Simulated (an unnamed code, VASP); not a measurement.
## Na4AgS3 in VASP and in the unnamed code

```
Na Ag S
1.0
    -0.01082    3.58732    3.52986
    -0.00418    3.60811   -3.55065
   -10.10850    0.02118    0.00938
Na Ag S
4 1 3
Cartesian
  -8.4967 5.4537 0.8387
  -1.6002 1.7810 0.7579
  -8.4986 1.7878 0.8061
  -1.6374 5.3615 0.7675
  -5.0674 3.5698 2.5991
  -2.7181 3.6639 2.6104
  -7.4052 3.5920 2.6341
  -0.0256 3.6167 -0.9843
```

Change from the starting cell: cell x1, atoms moved at random (sigma 0.05 Å) and cell strained at random (1.5 %), then relaxed without symmetry.

Alike in both runs: task relaxation of cell and atoms; functional PBE; k mesh 4 × 4 × 2; occupations gaussian, width 0.2 eV; no spin polarisation.

```csv
,VASP,unnamed code
version,VASP 6.6.1,unnamed code
potentials or method,"VASP PAW PBE potentials, release 64 (Na_pv, Ag, S)","scalar-relativistic, plane waves, PAW"
plane-wave cutoff (eV),600,420
valence electrons in the cell,57,73
```

```tsv
	VASP	unnamed code	unnamed code less VASP
gap on the k mesh at the Fermi level, each at its own relaxed structure (eV)	none	none	-
relaxed volume (Å³/atom)	31.08	31.07	-0.010
relaxed length of the cell vector where the two differ most in proportion (Å)	9.963	9.960	-0.0031
```

A gap of «none» marks a metal or a gap that the smearing closes. VASP's potentials hold 57 valence electrons a cell and the unnamed code's 73, so a difference there can come from the potentials and not from the codes.

Cost of the runs:

|  | VASP | unnamed code |
| --- | --- | --- |
| wall time | not given | 180 s |
| run on | 1 core | 1 thread |
| processor | virtual AMD Turin | Arm Neoverse N1 |
| launch command | `mpirun -np 1 vasp_std > vasp.out` | `dft run input.yaml --threads 1 --pin off --max-ram 2560MiB --backend cpu --events-out ev --progress --plain --runs-dir out` |

Each time is that of a single run on a host shared with other jobs, which can slow it. The unnamed code's time covers its whole relaxation, of 5 steps. The unnamed code was a development build. These times show the scale of the cost.
